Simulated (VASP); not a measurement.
# Ti (P6_3/mmc) in VASP: notebook, part 3 of 3

VASP 6.6.1.

## (4) Elastic constants, LDA

INCAR reads:

```
  ALGO = Fast
  EDIFF = 1E-8
  ENCUT = 600
  IBRION = 6
  ISIF = 3
  ISMEAR = -1
  LASPH = T
  LCHARG = F
  LREAL = F
  LWAVE = F
  NBANDS = 19
  NELM = 80
  NFREE = 2
  NSW = 1
  POTIM = 0.015
  PREC = Accurate
  SIGMA = 0.05
```

KPOINTS reads:

```
k-points
0
Gamma
  7 7 5
```

POSCAR reads:

```
Ti
1.0
    2.9500000000      0.0000000000      0.0000000000
   -1.4750000000      2.5547749412      0.0000000000
    0.0000000000      0.0000000000      4.6800000000
Ti
2
Direct
    0.6666666667      0.3333333333      0.7500000000
    0.3333333333      0.6666666667      0.2500000000
```

Potentials or basis: VASP PAW LDA potentials, release 64 (Ti_sv).

Launch:

```
$ cat potpaw_LDA.64/Ti_sv/POTCAR > POTCAR
$ mpirun -np 1 vasp_std > vasp.out
```

OUTCAR:

```text
EDIFF = 1E-8
   ENCUT = 600
   IBRION = 6
   ISIF = 3
   ISMEAR = -1
   LASPH = T
   LREAL = F
   NELM = 80
   NFREE = 2
   NSW = 1
   POTIM = 0.015
   PREC = Accurate

 ion  position               nearest neighbor table
   1  0.667  0.333  0.750-   2 2.89   2 2.89   2 2.89   2 2.89   2 2.89   2 2.89
   2  0.333  0.667  0.250-   1 2.89   1 2.89   1 2.89   1 2.89   1 2.89   1 2.89

  LATTYP: Found a hexagonal cell.
 ALAT       =     2.9500000000
 C/A-ratio  =     1.5864406780

  Lattice vectors:

 A1 = (   2.9500000000,   0.0000000000,   0.0000000000)
 A2 = (  -1.4750000000,   2.5547749412,   0.0000000000)
 A3 = (   0.0000000000,   0.0000000000,   4.6800000000)

Analysis of symmetry for initial positions (statically):
=====================================================================
 Subroutine PRICEL returns:
 Original cell was already a primitive cell.

 Routine SETGRP: Setting up the symmetry group for a
 hexagonal supercell.

 Subroutine GETGRP returns: Found 24 space group operations
 (whereof 12 operations were pure point group operations)
 out of a pool of 24 trial point group operations.

The static configuration has the point symmetry D_3d.
 The point group associated with its full space group is D_6h.

Analysis of symmetry for dynamics (positions and initial velocities):
=====================================================================
 Subroutine PRICEL returns:
 Original cell was already a primitive cell.

 Routine SETGRP: Setting up the symmetry group for a
 hexagonal supercell.

 Subroutine GETGRP returns: Found 24 space group operations
 (whereof 12 operations were pure point group operations)
 out of a pool of 24 trial point group operations.

The dynamic configuration has the point symmetry D_3d.
 The point group associated with its full space group is D_6h.

 Subroutine INISYM returns: Found 24 space group operations
 (whereof 12 operations are pure point group operations),
 and found     1 'primitive' translations

----------------------------------------------------------------------------------------

                                     Primitive cell

  volume of cell :      35.2712

  direct lattice vectors                    reciprocal lattice vectors
     2.950000000  0.000000000  0.000000000     0.338983051  0.195711956  0.000000000
    -1.475000000  2.554774941  0.000000000     0.000000000  0.391423911  0.000000000
[... 236 lines left out ...]
  free  energy   TOTEN  =       -17.0265792120 eV

  energy  without entropy=      -17.0026611789  energy(sigma->0) =      -17.01462020

[... ionic steps 4 to 14 ...]

--------------------------------------- Ionic step       15  -------------------------------------------

 number of electron      23.9999997 magnetization

------------------------ aborting loop because EDIFF is reached ----------------------------------------
[... 67 lines left out ...]
--------------------------------------- Ionic step       17  -------------------------------------------

 number of electron      23.9999998 magnetization

 Free energy of the ion-electron system (eV)
  ---------------------------------------------------
  ext. energy  EPLUGINS =         0.00000000
  ---------------------------------------------------
  free energy    TOTEN  =       -16.99824874 eV

  energy without entropy =      -16.97369983  energy(sigma->0) =      -16.98597428

 E-fermi :   7.9578     XC(G=0): -11.7122

 val. band max:        7.9093990645   @ k =   0.2857   0.2857   0.4000
 cond. band min:       7.9674267828   @ k =   0.1429   0.0000   0.4000
 fundamental gap:      0.0580277183
 Fermi energy:         7.9577924984

 k-point     1 :       0.0000    0.0000    0.0000
  band No.  band energies     occupation
      1     -48.2676      2.00000
      2     -48.1321      2.00000
      3     -25.2289      2.00000
      4     -24.5988      2.00000
      5     -24.5988      2.00000
      6     -24.5341      2.00000
[... 505 lines left out ...]
      6     -24.8043      2.00000
[... 11 lines left out ...]
     18      11.2355      0.00000
     19      13.3883      0.00000

 [... further k-points ...]
[... 5 lines left out ...]
  --------------------------------------------------------------------------------------
  -------------------------------------------------------------------------------------
  Total       -2.1351768     -2.1351768     -2.0570540      0.0000000      0.0000000      0.0000000
  in kB      -96.9893183    -96.9893183    -93.4406320      0.0000000      0.0000000      0.0000000
  external PRESSURE =     -95.8064229 kB  Pullay stress =       0.0000000 kB
[... 17 lines left out ...]
  FREE ENERGIE OF THE ION-ELECTRON SYSTEM (eV)
  ---------------------------------------------------
  free  energy   TOTEN  =       -16.9982487360 eV

  energy  without entropy=      -16.9736998333  energy(sigma->0) =      -16.98597428

 INTERNAL STRAIN TENSORS FROM STRAINED CELLS
 ============================================

 INTERNAL STRAIN TENSOR FOR ION    1 for displacements in x,y,z  (eV/Angst):
          X           Y           Z          XY          YZ          ZX
  --------------------------------------------------------------------------------
  x    -0.00000     0.00000     0.00000     2.48862     0.00000    -0.00000
  y     2.48770    -2.47650     0.00000     0.00127    -0.00063     0.00073
  z     0.00000     0.00000     0.00000     0.00000    -0.00458     0.00000

 INTERNAL STRAIN TENSORS FROM DISPLACED ATOMS
 ============================================

 INTERNAL STRAIN TENSOR FOR ION    1 for displacements in x,y,z  (eV/Angst):
          X           Y           Z          XY          YZ          ZX
  --------------------------------------------------------------------------------
  x     0.00000     0.00000     0.00000     2.51605     0.00000     0.00000
  y     2.51605    -2.51605     0.00000    -0.00000     0.00000     0.00000
  z     0.00000    -0.00000    -0.00000     0.00000     0.00000     0.00000

 INTERNAL STRAIN TENSOR FOR ION    2 for displacements in x,y,z  (eV/Angst):
          X           Y           Z          XY          YZ          ZX
  --------------------------------------------------------------------------------
  x     0.00000     0.00000     0.00000    -2.51605     0.00000     0.00000
  y    -2.51605     2.51605    -0.00000     0.00000     0.00000     0.00000
  z     0.00000     0.00000     0.00000     0.00000     0.00000     0.00000

 Eigenvectors and eigenvalues of the dynamical matrix
 ----------------------------------------------------

   1 f  =    3.470101 THz    21.803288 2PiTHz  115.750114 cm-1    14.351179 meV
             X         Y         Z           dx          dy          dz
      1.475000  0.851592  3.510000    -0.000001    0.707107    0.000000
     -0.000000  1.703183  1.170000     0.000001   -0.707107    0.000000
[... 16 lines left out ...]
   5 f  =    0.000000 THz     0.000000 2PiTHz    0.000000 cm-1     0.000000 meV
             X         Y         Z           dx          dy          dz
      1.475000  0.851592  3.510000     0.000000   -0.000000    0.707107
     -0.000000  1.703183  1.170000    -0.000000    0.000000    0.707107

   6 f/i=    0.000000 THz     0.000000 2PiTHz    0.000000 cm-1     0.000000 meV
             X         Y         Z           dx          dy          dz
      1.475000  0.851592  3.510000    -0.234178    0.667203    0.000000
     -0.000000  1.703183  1.170000    -0.234178    0.667203    0.000000

--------------------------------------------------------------------------------------------------------

 ELASTIC MODULI CONTR FROM IONIC RELAXATION (kBar)
 Direction    XX          YY          ZZ          XY          YZ          ZX
 --------------------------------------------------------------------------------
 XX        -243.7935    243.7935     -0.0000      0.0000      0.0000      0.0000
 YY         243.7935   -243.7935      0.0000     -0.0000      0.0000      0.0000
 ZZ          -0.0000      0.0000     -0.0000      0.0000      0.0000      0.0000
 XY           0.0000     -0.0000      0.0000   -243.7935      0.0000      0.0000
 YZ           0.0000      0.0000      0.0000      0.0000      0.0000      0.0000
 ZX           0.0000      0.0000      0.0000      0.0000      0.0000      0.0000
 --------------------------------------------------------------------------------

 TOTAL ELASTIC MODULI (kBar)
 Direction    XX          YY          ZZ          XY          YZ          ZX
 --------------------------------------------------------------------------------
 XX        1317.5926    805.3604    748.6201      0.0000      0.0000     -0.0000
 YY         805.3604   1317.5926    748.6201     -0.0000      0.0000      0.0000
 ZZ         748.6201    748.6201   1552.3070      0.0000      0.0000      0.0000
 XY           0.0000     -0.0000      0.0000    256.1161     -0.0000      0.0000
 YZ           0.0000      0.0000      0.0000      0.0000    308.0812      0.0000
 ZX           0.0000     -0.0000      0.0000      0.0000      0.0000    308.0813
 --------------------------------------------------------------------------------
```

OSZICAR:

```text
N       E                     dE             d eps       ncg     rms          rms(c)
DAV:   1     0.275347129863E+03    0.27535E+03   -0.13951E+04   912   0.171E+03
DAV:   2     0.116159298777E+02   -0.26373E+03   -0.25961E+03   927   0.467E+02
DAV:   3    -0.179739945525E+02   -0.29590E+02   -0.29171E+02  1715   0.127E+02
[... 642 lines left out ...]
RMM:  27    -0.169976079251E+02   -0.25818E-06   -0.29238E-06  2925   0.614E-03    0.253E-04
RMM:  28    -0.169976081502E+02   -0.22509E-06   -0.25339E-06  3037   0.559E-03    0.301E-04
RMM:  29    -0.169976083093E+02   -0.15911E-06   -0.18315E-06  2840   0.503E-03    0.337E-04
RMM:  30    -0.169976084484E+02   -0.13911E-06   -0.15847E-06  2843   0.460E-03    0.339E-04
RMM:  31    -0.169976085482E+02   -0.99817E-07   -0.11633E-06  2786   0.424E-03    0.371E-04
RMM:  32    -0.169976086346E+02   -0.86379E-07   -0.99313E-07  2725   0.390E-03    0.406E
```

stdout:

```text
POSCAR found type information on POSCAR Ti
 POSCAR found :  1 types and       2 ions
[... 28 lines left out ...]
 num prob  num prob  num prob  num prob  num prob  num prob  num prob  num prob  num prob  num prob  num prob  num prob  num prob  num prob  num prob  num prob  num prob  num prob  num prob  num prob  num prob  num prob  num prob  num prob  num prob  num prob  num prob  num prob  num prob  num prob  num prob  num prob  num prob  num prob  num prob  num prob  num prob  num prob  num prob  num prob  num prob  num prob RMM:  42    -0.169983611660E+02   -0.11237E-06   -0.14866E-06   923   0.500E-03    0.532E-03
 num prob  num prob  num prob  num prob  num prob  num prob  num prob  num prob  num prob  num prob  num prob  num prob  num prob  num prob  num prob  num prob  num prob  num prob  num prob  num prob  num prob  num prob  num prob  num prob  num prob  num prob  num prob  num prob  num prob  num prob  nu
```

It took 27 min on 1 thread of Intel Xeon 6975P-C, shared host; peak memory 0.24 GiB.

Results:

| Quantity | Value |
| --- | --- |
| Voigt bulk modulus | 88 GPa |
| Highest phonon frequency at Γ | 116 cm⁻¹ |

Phonon frequencies in cm⁻¹ (negative: imaginary):
```tsv
q point	frequencies
(0.000, 0.000, 0.000)	0 0 0 108 116 116
```

Elastic tensor in Voigt notation (GPa, in the Cartesian axes of the cell as first typed):
```
122  71  65   0   0   0
 71 122  65   0   0   0
 65  65 146   0   0   0
  0   0   0  31   0   0
  0   0   0   0  31   0
  0   0   0   0   0  26
```

Clamped-ion elastic tensor (GPa):
```
146  47  65   0   0   0
 47 146  65   0   0   0
 65  65 146   0   0   0
  0   0   0  31   0   0
  0   0   0   0  31   0
  0   0   0   0   0  50
```

Note on the elastic constants: the cell is under a tension of 9.6 GPa (a pressure of −9.6 GPa), the mean of the first three numbers on OUTCAR's first "in kB" line. That line isn't among those quoted here. By the convention of its IBRION = 6 tables, VASP leaves the pressure out of the nine constants of the upper-left block (C11, C12, …, C33). The slopes of stress against strain, which give the moduli and decide stability, include it. So 9.6 GPa was taken from those nine, and the others, such as C44, are unchanged. That makes C11 122 GPa in place of 132, and the Voigt bulk modulus 88 GPa in place of 98. The table in the OUTCAR excerpt is as VASP printed it.

Caveat: the cell is under stress, which shifts elastic constants.
